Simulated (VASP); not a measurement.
# PtS2 in VASP: further runs, part 2 of 2

VASP 6.6.1. Earlier steps stand in the parts before.

### Step 3. Single point, PBE (strain -1.0%)

File INCAR:

```
SYSTEM = PtS2
  PREC = Accurate
  ENCUT = 520
  EDIFF = 1E-7
  ISMEAR = -1
  SIGMA = 0.02
  LREAL = .FALSE.
  LASPH = .TRUE.
  NELM = 100
  ALGO = Normal
  ISIF = 2
  LWAVE = .FALSE.
  LCHARG = .FALSE.
  LDIPOL = .TRUE.
  IDIPOL = 3
  DIPOL = 0.5 0.5 0.303
  GGA = PE
  NBANDS = 18
```

File KPOINTS:

```
regular mesh
0
G
  12 12 1
  0 0 0
```

File POSCAR:

```
PtS2
1.0
    3.5026231944      0.0000000000      0.0000000000
   -1.7513115972      3.0333606662      0.0000000000
    0.0000000000      0.0000000000     29.6849614792
Pt S
1 2
Direct
    0.0000000000      0.0000000000      0.3031838194
    0.3333333333      0.6666666667      0.3455925748
    0.6666666667      0.3333333333      0.2607750640
```

Potentials or basis: VASP PAW PBE potentials, release 64 (Pt, S).

On the command line:

```
$ cat potpaw_PBE.64/Pt/POTCAR potpaw_PBE.64/S/POTCAR > POTCAR
$ mpirun -np 1 vasp_std > vasp.out
```

OUTCAR:

```text
SYSTEM = PtS2
   PREC = Accurate
   ENCUT = 520
   EDIFF = 1E-7
   ISMEAR = -1
   LREAL = .FALSE.
   LASPH = .TRUE.
   NELM = 100
   ISIF = 2
   GGA = PE

 ion  position               nearest neighbor table
   1  0.000  0.000  0.303-   3 2.38   2 2.38   3 2.38   2 2.38   3 2.38   2 2.38
   2  0.333  0.667  0.346-   1 2.38   1 2.38   1 2.38
   3  0.667  0.333  0.261-   1 2.38   1 2.38   1 2.38

  LATTYP: Found a hexagonal cell.
 ALAT       =     3.5026231944
 C/A-ratio  =     8.4750656384

  Lattice vectors:

 A1 = (   3.5026231944,   0.0000000000,   0.0000000000)
 A2 = (  -1.7513115972,   3.0333606662,   0.0000000000)
 A3 = (   0.0000000000,   0.0000000000,  29.6849614792)

Analysis of symmetry for initial positions (statically):
=====================================================================
 Subroutine PRICEL returns:
 Original cell was already a primitive cell.

 Routine SETGRP: Setting up the symmetry group for a
 hexagonal supercell.

 Subroutine GETGRP returns: Found 12 space group operations
 (whereof  6 operations were pure point group operations)
 out of a pool of 24 trial point group operations.

The static configuration has the point symmetry C_3v.
 The point group associated with its full space group is D_3d.

Analysis of symmetry for dynamics (positions and initial velocities):
=====================================================================
 Subroutine PRICEL returns:
 Original cell was already a primitive cell.

 Routine SETGRP: Setting up the symmetry group for a
 hexagonal supercell.

 Subroutine GETGRP returns: Found 12 space group operations
 (whereof  6 operations were pure point group operations)
 out of a pool of 24 trial point group operations.

The dynamic configuration has the point symmetry C_3v.
 The point group associated with its full space group is D_3d.

 Subroutine INISYM returns: Found 12 space group operations
 (whereof  6 operations are pure point group operations),
 and found     1 'primitive' translations

----------------------------------------------------------------------------------------

                                     Primitive cell

  volume of cell :     315.3944

  direct lattice vectors                    reciprocal lattice vectors
     3.502623194  0.000000000  0.000000000     0.285500308  0.164833680  0.000000000
    -1.751311597  3.033360666  0.000000000     0.000000000  0.329667359  0.000000000
     0.000000000  0.000000000 29.684961479     0.000000000  0.000000000  0.033687091

  length of vectors
     3.502623194  3.502623194 29.684961479     0.329667359  0.329667359  0.033687091

  position of ions in fractional coordinates (direct lattice)
     0.000000000  0.000000000  0.303183819
     0.333333333  0.666666667  0.345592575
     0.666666667  0.333333333  0.260775064

  ion indices of the primitive-cell ions
   primitive index   ion index
                 1           1
                 2           2
                 3           3

----------------------------------------------------------------------------------------

 KPOINTS: regular mesh

Automatic generation of k-mesh.
[... 24 lines left out ...]
  0.083333 -0.000000  0.000000      6.000000
  0.166667 -0.000000  0.000000      6.000000
  0.250000 -0.000000  0.000000      6.000000
  0.333333 -0.000000  0.000000      6.000000
  0.416667 -0.000000  0.000000      6.000000
[... 11 lines left out ...]
  0.333333  0.250000  0.000000     12.000000
  0.333333  0.333333  0.000000      2.000000
   k-points           NKPTS =     19   k-points in BZ     NKDIM =     19   number of bands    NBANDS=     18
   number of dos      NEDOS =    301   number of ions     NIONS =      3
   total plane-waves  NPLWV = 175616
   dimension x,y,z NGX =    28 NGY =   28 NGZ =  224
   dimension x,y,z NGXF=    56 NGYF=   56 NGZF=  448
   ions per type =               1   2
   NGX,Y,Z   is equivalent  to a cutoff of  13.29, 13.29, 12.54 a.u.
   NGXF,Y,Z  is equivalent  to a cutoff of  26.58, 26.58, 25.09 a.u.
 SYSTEM =  PtS2
   PREC   = accura    normal or accurate (medium, high low for compatibility)
   ISTART =      0    job   : 0-new  1-cont  2-samecut
   ICHARG =      2    charge: 1-file 2-atom 10-const
   ISPIN  =      1    spin polarized calculation?
   LNONCOLLINEAR =      F non collinear calculations
   LSORBIT =      F    spin-orbit coupling
   LASPH  =      T    aspherical Exc in radial PAW
   ENCUT  =  520.0 eV  38.22 Ry    6.18 a.u.   6.51  6.51 55.19*2*pi/ulx,y,z
   NELM   =    100;   NELMIN=  2; NELMDL= -5     # of ELM steps
   EDIFF  = 0.1E-06   stopping-criterion for ELM
   LREAL  =      F    real-space projection
   EDIFFG = 0.1E-05   stopping-criterion for IOM
   NSW    =      0    number of steps for IOM
   IBRION =     -1    ionic relax: 0-MD 1-quasi-New 2-CG
   NFREE  =      0    steps in history (QN), initial steepest desc. (CG)
   ISIF   =      2    stress and relaxation
   ISYM   =      2    0-nonsym 1-usesym 2-fastsym
   POTIM  = 0.5000    time-step for ionic-motion
   TEBEG  =    0.0;   TEEND  =   0.0 temperature during run
   PSTRESS=    0.0 pullay stress
   NELECT =      22.0000    total number of electrons
   NUPDOWN=      -1.0000    fix difference up-down
   EMIN   =  10.00;   EMAX   =-10.00  energy-range for DOS
   EFERMI =   0.00;   METHOD = LEGACY
   ISMEAR =    -1;   SIGMA  =   0.02  broadening in eV -4-tet -1-fermi 0-gaus
   EFERMI_NEDOS =   21; number of points for ismear=-14 and -15
   IALGO  =     38    algorithm
   IMIX   =      4    mixing-type and parameters
     AMIX     =   0.40;   BMIX     =  1.00
     AMIX_MAG =   1.60;   BMIX_MAG =  1.00
  volume/ion in A,a.u.               =     105.13       709.46
  Fermi-wavevector in a.u.,A,eV,Ry     =   0.673904  1.273493  6.179031  0.454146
  Thomas-Fermi vector in A             =   1.750462
   LORBIT       =      0    0 simple, 1 ext, 2 COOP (PROOUT), +10 PAW based schemes
   GGA     = PE    functional components
   LHFCALC =     F    Hartree Fock is set to
   AEXX    =    0.0000 exact exchange contribution
   IVDW    =     0    specifies the selected vdW correction
   LEPSILON=     F    determine dielectric tensor
   LRPA    =     F    only Hartree local field effects (RPA)
 non-spin polarized calculation
  energy-cutoff  :      520.00
  volume of cell :      315.39
 maximum number of plane-waves:      8607
 NGX is ok and might be reduce to    28
   NGX = 13   NGY = 13   NGZ =111

 dipolmoment           0.000000      0.000000      0.000000 electrons x Angstroem

 number of electron      22.0000002 magnetization

 dipolmoment           0.000000      0.000000     -0.000000 electrons x Angstroem

 Free energy of the ion-electron system (eV)
  ---------------------------------------------------
  ext. energy  EPLUGINS =         0.00000000
  ---------------------------------------------------
  free energy    TOTEN  =       -15.42877735 eV

  energy without entropy =      -15.42877735  energy(sigma->0) =      -15.42877735

 E-fermi :  -3.7287     XC(G=0):  -2.2466

 val. band max:       -4.1997417296   @ k =   0.0833   0.0833   0.0000
 cond. band min:      -2.3396102720   @ k =   0.2500  -0.0000   0.0000
 fundamental gap:      1.8601314576
 Fermi energy:        -3.7287373549

 k-point     1 :       0.0000    0.0000    0.0000
  band No.  band energies     occupation
      1     -18.3199      2.00000
      2     -16.1294      2.00000
      3      -9.7599      2.00000
      4      -9.7599      2.00000
      5      -9.6074      2.00000
      6      -7.1188      2.00000
[... 376 lines left out ...]
      5      -9.4574      2.00000
      6      -7.7131      2.00000
[... 10 lines left out ...]
     17       5.3269      0.00000
     18       5.5293      0.00000

------------------------ aborting loop because EDIFF is reached ----------------------------------------

 vacuum level on the upper side and lower side of the slab       (xc-potential included)        -0.015        -0.016

  FORCE on cell =-STRESS in cart. coord.  units (eV):
  Direction    XX          YY          ZZ          XY          YZ          ZX
  --------------------------------------------------------------------------------------
  -------------------------------------------------------------------------------------
  Total        1.6690781      1.6690781      0.2214552     -0.0000000      0.0000000     -0.0000000
  in kB        8.4787782      8.4787782      1.1249738     -0.0000000      0.0000000     -0.0000000
  external PRESSURE =       6.0275101 kB  Pullay stress =       0.0000000 kB

 VOLUME and BASIS-vectors are now :
 -----------------------------------------------------------------------------
  energy-cutoff  :      520.00
  volume of cell :      315.39
      direct lattice vectors                 reciprocal lattice vectors
     3.502623194  0.000000000  0.000000000     0.285500308  0.164833680  0.000000000
    -1.751311597  3.033360666  0.000000000     0.000000000  0.329667359  0.000000000
     0.000000000  0.000000000 29.684961479     0.000000000  0.000000000  0.033687091

 POSITION                                       TOTAL-FORCE (eV/Angst)
 -----------------------------------------------------------------------------------
      0.00000      0.00000      9.00000         0.000000      0.000000     -0.000000
     -0.00000      2.02224     10.25890         0.000000     -0.000000      0.099267
      1.75131      1.01112      7.74110        -0.000000      0.000000     -0.099267
 -----------------------------------------------------------------------------------
    total drift:                               -0.000000      0.000000     -0.000027

  FREE ENERGIE OF THE ION-ELECTRON SYSTEM (eV)
  ---------------------------------------------------
  free  energy   TOTEN  =       -15.4287773543 eV

  energy  without entropy=      -15.4287773543  energy(sigma->0) =      -15.42877735

 vacuum level on the upper side and lower side of the slab         2.105         2.105
```

Wall time 2.3 min (1 thread of AMD EPYC 9R45 (Zen 5), shared host); peak memory 0.45 GiB.

What came out:

```yaml
Free_energy: -15.4288 eV
Largest_force: 0.099 eV/Å
Band_gap_on_the_k_mesh: 1.86 eV, indirect (least direct gap 2.03 eV)
```

Forces in eV/Å, atoms in the order of the input:
```
Pt   0.000  0.000  0.000
S    0.000  0.000  0.099
S    0.000  0.000 -0.099
```

Caveat: the cell differs from its parent crystal (strain -1.0%); spin-orbit coupling is left out, which moves the levels of the heavy elements.

### Step 4. Single point, PBE

This run uses another cell than the first one, of 107.27 Å³/atom, 1.041 times its volume.

File INCAR:

```
  ALGO = Normal
  DIPOL = 0.5 0.5 0.303
  EDIFF = 1E-6
  ENCUT = 520
  GGA = PE
  IDIPOL = 3
  ISIF = 2
  ISMEAR = -1
  LASPH = True
  LCHARG = False
  LDIPOL = True
  LREAL = False
  LWAVE = False
  NBANDS = 18
  NELM = 100
  PREC = Accurate
  SIGMA = 0.02
```

File KPOINTS:

```
k-points
0
Gamma
  12 12 1
```

File POSCAR:

```
PtS2
1.0
    3.5380032266      0.0000000000      0.0000000000
   -1.7690016133      3.0640006729      0.0000000000
    0.0000000000      0.0000000000     29.6849614792
Pt S
1 2
Direct
    0.0000000000      0.0000000000      0.3031838194
    0.3333333333      0.6666666667      0.3449445073
    0.6666666667      0.3333333333      0.2614231315
```

Potentials or basis: VASP PAW PBE potentials, release 64 (Pt, S).

On the command line:

```
$ cat potpaw_PBE.64/Pt/POTCAR potpaw_PBE.64/S/POTCAR > POTCAR
$ mpirun -np 1 vasp_std > vasp.out
```

OUTCAR:

```text
EDIFF = 1E-6
   ENCUT = 520
   GGA = PE
   ISIF = 2
   ISMEAR = -1
   LASPH = True
   LREAL = False
   NELM = 100
   PREC = Accurate

 ion  position               nearest neighbor table
   1  0.000  0.000  0.303-   3 2.39   2 2.39   3 2.39   2 2.39   3 2.39   2 2.39
   2  0.333  0.667  0.345-   1 2.39   1 2.39   1 2.39
   3  0.667  0.333  0.261-   1 2.39   1 2.39   1 2.39

  LATTYP: Found a hexagonal cell.
 ALAT       =     3.5380032266
 C/A-ratio  =     8.3903149822

  Lattice vectors:

 A1 = (   3.5380032266,   0.0000000000,   0.0000000000)
[... 591 lines left out ...]
  --------------------------------------------------------------------------------------
  -------------------------------------------------------------------------------------
  Total        0.8606590      0.8606590      0.1738957      0.0000000      0.0000000     -0.0000000
  in kB        4.2850719      4.2850719      0.8657966      0.0000000      0.0000000     -0.0000000
  external PRESSURE =       3.1453135 kB  Pullay stress =       0.0000000 kB

 VOLUME and BASIS-vectors are now :
 -----------------------------------------------------------------------------
  energy-cutoff  :      520.00
  volume of cell :      321.80
      direct lattice vectors                 reciprocal lattice vectors
     3.538003227  0.000000000  0.000000000     0.282645305  0.163185343  0.000000000
    -1.769001613  3.064000673  0.000000000     0.000000000  0.326370686  0.000000000
     0.000000000  0.000000000 29.684961479     0.000000000  0.000000000  0.033687091

 POSITION                                       TOTAL-FORCE (eV/Angst)
 -----------------------------------------------------------------------------------
      0.00000      0.00000      9.00000         0.000000      0.000000      0.000000
     -0.00000      2.04267     10.23966        -0.000000     -0.000000      0.083884
      1.76900      1.02133      7.76034         0.000000      0.000000     -0.083884
 -----------------------------------------------------------------------------------
    total drift:                                0.000000      0.000000      0.000099

  FREE ENERGIE OF THE ION-ELECTRON SYSTEM (eV)
  ---------------------------------------------------
  free  energy   TOTEN  =       -15.4512532591 eV

  energy  without entropy=      -15.4512532591  energy(sigma->0) =      -15.45125326

 vacuum level on the upper side and lower side of the slab         2.074         2.074
```

stdout:

```text
POSCAR found type information on POSCAR PtS
 POSCAR found :  2 types and       3 ions
 scaLAPACK will be used
 LDA part: xc-table for (Slater+PW92), standard interpolation
 POSCAR, INCAR and KPOINTS ok, starting setup
 FFT: planning ... GRIDC
 FFT: planning ... GRID_SOFT
 FFT: planning ... GRID
 WAVECAR not read
 entering main loop
```

Run time: 1.7 min. Hardware: 1 thread of AMD EPYC 9R45 (Zen 5), shared host; peak memory 0.44 GiB.

Results:

```yaml
Free_energy: -15.4513 eV
Largest_force: 0.084 eV/Å
Band_gap_on_the_k_mesh: 1.83 eV, indirect (least direct gap 1.98 eV)
```

Forces in eV/Å, atoms in the order of the input:
```
Pt   0.000  0.000  0.000
S    0.000  0.000  0.084
S    0.000  0.000 -0.084
```

Levels at points of the mesh, in eV from the valence-band top:
```
           k point  band 8  band 9  band 10  band 11  band 12  band 13  band 14  band 15
(0.00, 0.00, 0.00)   -0.82   -0.70    -0.23    -0.23     3.27     3.27     5.44     5.80
(0.50, 0.00, 0.00)   -2.12   -1.96    -1.67    -1.43     2.91     3.04     5.56     6.79
```

Caveat: spin-orbit coupling is left out, which moves the levels of the heavy elements.

### Step 5. Single point, PBE (strain +1.0%)

File INCAR:

```
SYSTEM = PtS2
ALGO = Normal
DIPOL = 0.5 0.5 0.303
EDIFF = 1E-6
ENCUT = 520
GGA = PE
IDIPOL = 3
ISIF = 2
ISMEAR = -1
LASPH = .True.
LCHARG = .False.
LDIPOL = .True.
LREAL = .False.
LWAVE = .False.
NBANDS = 18
NELM = 100
PREC = Accurate
SIGMA = 0.02
```

File KPOINTS:

```
k-points
0
Gamma
  12 12 1
  0 0 0
```

File POSCAR:

```
PtS2
1.0
    3.5733832589      0.0000000000      0.0000000000
   -1.7866916295      3.0946406797      0.0000000000
    0.0000000000      0.0000000000     29.6849614792
Pt S
1 2
Direct
    0.0000000000      0.0000000000      0.3031838194
    0.3333333333      0.6666666667      0.3443052543
    0.6666666667      0.3333333333      0.2620623845
```

On the command line:

```
$ cat potpaw_PBE.64/Pt/POTCAR potpaw_PBE.64/S/POTCAR > POTCAR
$ mpirun -np 1 vasp_std > vasp.out
```

Wall time 93 s (1 thread of AMD EPYC 9R45 (Zen 5), shared host); peak memory 0.44 GiB.

Results (log left out):

```yaml
Free_energy: -15.4582 eV
Largest_force: 0.071 eV/Å
Band_gap_on_the_k_mesh: 1.78 eV, indirect (least direct gap 1.92 eV)
```

Forces in eV/Å, atoms in the order of the input:
```
Pt   0.000  0.000  0.000
S    0.000  0.000  0.071
S    0.000  0.000 -0.071
```

Levels at points of the mesh, in eV from the valence-band top:
```tsv
k point	band 7	band 8	band 9	band 10	band 11	band 12	band 13	band 14	band 15	band 16
(0.00, 0.00, 0.00)	-2.86	-0.78	-0.65	-0.29	-0.29	3.21	3.21	5.41	5.79	6.21
(0.50, 0.00, 0.00)	-2.19	-2.13	-2.04	-1.69	-1.37	2.80	3.00	5.55	6.80	8.47
```

Caveat: the cell differs from its parent crystal (strain +1.0%); spin-orbit coupling is left out, which moves the levels of the heavy elements.

### Step 6. Single point, PBE (strain +2.0%)

File INCAR:

```
SYSTEM = PtS2
PREC = Accurate ; ENCUT = 520
EDIFF = 1E-6 ; ISMEAR = -1
SIGMA = 0.02 ; LREAL = .False.
LASPH = .True. ; NELM = 80
ALGO = Normal ; ISIF = 2
LWAVE = .False. ; LCHARG = .False.
LDIPOL = .True. ; IDIPOL = 3
DIPOL = 0.5 0.5 0.303 ; GGA = PE
NBANDS = 18
```

File KPOINTS:

```
Automatic mesh
0
Gamma
  12 12 1
  0 0 0
```

File POSCAR:

```
PtS2
1.0
    3.6087632912      0.0000000000      0.0000000000
   -1.8043816456      3.1252806864      0.0000000000
    0.0000000000      0.0000000000     29.6849614792
Pt S
1 2
Direct
    0.0000000000      0.0000000000      0.3031838194
    0.3333333333      0.6666666667      0.3436726852
    0.6666666667      0.3333333333      0.2626949536
```

Potentials or basis: VASP PAW PBE potentials, release 64 (Pt, S).

On the command line:

```
$ cat potpaw_PBE.64/Pt/POTCAR potpaw_PBE.64/S/POTCAR > POTCAR
$ mpirun -np 1 vasp_std > vasp.out
```

Wall time 1.7 min (1 thread of AMD EPYC 9R45 (Zen 5), shared host); peak memory 0.45 GiB.

The run converged. Its results:

- Free energy: -15.4502 eV
- Largest force: 0.060 eV/Å
- Band gap on the k mesh: 1.71 eV, indirect (least direct gap 1.84 eV)

Forces on the atoms (eV/Å):
```
Pt   0.000  0.000  0.000
S    0.000  0.000  0.060
S    0.000  0.000 -0.060
```

Levels at points of the mesh, in eV from the valence-band top:
| k point | band 9 | band 10 | band 11 | band 12 | band 13 | band 14 |
| --- | --- | --- | --- | --- | --- | --- |
| (0.00, 0.00, 0.00) | -0.63 | -0.36 | -0.36 | 3.15 | 3.15 | 5.35 |
| (0.50, 0.00, 0.00) | -2.13 | -1.69 | -1.32 | 2.68 | 2.94 | 5.53 |

Caveat: the cell differs from its parent crystal (strain +2.0%); spin-orbit coupling is left out, which moves the levels of the heavy elements.

### Step 7. Summary

```csv
cell,gap on the mesh (eV),largest force (eV/Å)
"a = 3.467, b = 3.467, c = 29.685 Å, angles 90.0, 90.0, 120.0°, 3 atoms",1.86,0.11
"a = 3.503, b = 3.503, c = 29.685 Å, angles 90.0, 90.0, 120.0°, 3 atoms",1.86,0.10
"a = 3.538, b = 3.538, c = 29.685 Å, angles 90.0, 90.0, 120.0°, 3 atoms",1.83,0.08
"a = 3.573, b = 3.573, c = 29.685 Å, angles 90.0, 90.0, 120.0°, 3 atoms",1.78,0.07
"a = 3.609, b = 3.609, c = 29.685 Å, angles 90.0, 90.0, 120.0°, 3 atoms",1.71,0.06
```

Alike in all rows: task single point; level PBE; potentials or basis VASP PAW PBE potentials, release 64 (Pt, S); no spin polarisation; k mesh 12 × 12 × 1; cutoff (eV) 520; smearing fermi-dirac 0.02 eV.

Caveats: spin-orbit coupling is left out, which moves the levels of the heavy elements.

Total energies depend on the potentials used, so only differences within one code and one set of settings carry meaning.
